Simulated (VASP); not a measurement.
Here is a VASP 6.6.1 calculation.

The input INCAR:

```
SYSTEM = CaAl15N15
PREC     = Accurate       ! precision mode
ENCUT    = 520            ! plane-wave cutoff, eV
EDIFF    = 1E-6           ! SCF threshold, eV
ISMEAR   = 0              ! smearing method
SIGMA    = 0.01           ! smearing width, eV
LREAL    = Auto         
LASPH    = .True.         ! aspherical terms in the spheres
NELM     = 200            ! most SCF steps
ALGO     = Normal         ! electronic algorithm
ISIF     = 2              ! what is computed and relaxed
LWAVE    = .False.        ! write WAVECAR
LCHARG   = .False.        ! write CHGCAR
ISPIN    = 2              ! spin polarisation
MAGMOM   = 0.01 0 0 0 0.01 0 0 0 0.01 0 0 0 0 0 0 0.05 0.01 0 0 0.04 0.02 0 0.02 0.04 0.02 0 0.02 0.07 0 0 0 ! initial moments
LORBIT   = 11             ! projections on sites
NUPDOWN  = 1.0            ! fixed moment
GGA      = PE             ! functional
NELECT   = 129.0        
NBANDS   = 90             ! bands
GGA_COMPAT= .False.
```

Contents of KPOINTS:

```
Automatic mesh
0
Gamma
  1 1 1
  0.25 0.25 0.25
```

The input POSCAR:

```
CaAl15N15
1.0
    6.2604124010      0.0000000606      0.0000000000
   -3.1302062500      5.4216761488      0.0000000000
    0.0000000000      0.0000000000     10.0361163400
Al Ca N
15 1 15
Direct
    0.3354977251      0.1646131299      0.2096397914
    0.3316491507      0.1688054311      0.7596037509
    0.1620602995      0.3377614842      0.9963453523
    0.3360593087      0.6729192683      0.2482920119
    0.1557644107      0.7961359964      0.5064831856
    0.3324286452      0.6663683433      0.7540322531
    0.1590784788      0.8272340034      0.9984019899
    0.8272129143      0.1640909038      0.2482051517
    0.7045227539      0.3448519608      0.5066623549
    0.8336554055      0.1676974502      0.7541410892
    0.6726949297      0.3408900166      0.9984503788
    0.8304532910      0.6696028329      0.2511209605
    0.6602873893      0.8390286688      0.5021871801
    0.8287183431      0.6720315690      0.7505190423
    0.6644296198      0.8352776643      1.0009160546
    0.1992456652      0.2990672914      0.4895889999
    0.1668307382      0.3340639257      0.1926803727
    0.3320265930      0.1678285198      0.9504475487
    0.1671925712      0.3328144417      0.7086804517
    0.3435016509      0.6895776711      0.4327238508
    0.1600953213      0.8264193494      0.1888825421
    0.3313108636      0.6724610079      0.9431326014
    0.1670567986      0.8376081172      0.6911949694
    0.8090762444      0.1556800603      0.4326067095
    0.6736051023      0.3398676132      0.1888683297
    0.8270913792      0.1682346390      0.9431933066
    0.6632435325      0.3339218309      0.6912375363
    0.8304393710      0.6697398445      0.4427928279
    0.6676982303      0.8324030049      0.1885890413
    0.8292915410      0.6706564223      0.9384982581
    0.6644484022      0.8356808678      0.6914995366
```

Potentials or basis: VASP PAW PBE potentials, release 64 (Al, Ca_sv, N).

The run is started by

```bash
$ cat potpaw_PBE.64/Al/POTCAR potpaw_PBE.64/Ca_sv/POTCAR potpaw_PBE.64/N/POTCAR > POTCAR
$ mpirun -np 1 vasp_std > vasp.out
```

Problem. What does it give for the largest force?

Solution. 0.285 eV/Å.

Forces on the atoms (eV/Å):
```
Al   0.177 -0.107 -0.067
Al   0.141 -0.071 -0.008
Al  -0.136  0.075 -0.037
Al   0.122 -0.044 -0.024
Al   0.010  0.132  0.136
Al   0.069 -0.058  0.007
Al  -0.112  0.080 -0.008
Al   0.110 -0.080 -0.030
Al  -0.121 -0.084  0.126
Al   0.085 -0.032 -0.003
Al  -0.126  0.055 -0.019
Al   0.096 -0.059 -0.024
Al  -0.094  0.051  0.032
Al   0.155 -0.093  0.026
Al  -0.124  0.068 -0.001
Ca  -0.120  0.092 -0.233
N   -0.243  0.084  0.124
N    0.190 -0.103  0.066
N   -0.191  0.112  0.030
N    0.223 -0.158  0.029
N   -0.115  0.152 -0.026
N    0.221 -0.106 -0.008
N   -0.131  0.027  0.097
N    0.253 -0.099  0.029
N   -0.186  0.041 -0.026
N    0.216 -0.112 -0.007
N   -0.100  0.064  0.113
N   -0.094  0.062 -0.171
N   -0.160  0.095 -0.009
N    0.161 -0.091 -0.010
N   -0.177  0.108 -0.107
```

Caveat: the k points lie up to 0.58 Å⁻¹ apart; the cell carries a net charge on a neutralising background, which shifts energy and pressure; the total moment is fixed, so each spin has its own Fermi level and the state may be an excited one.

Cost: the PBE single point behind this (31 atoms in its input) took 25 min on one MPI rank of Intel Xeon 8259CL. The host was shared with other jobs.
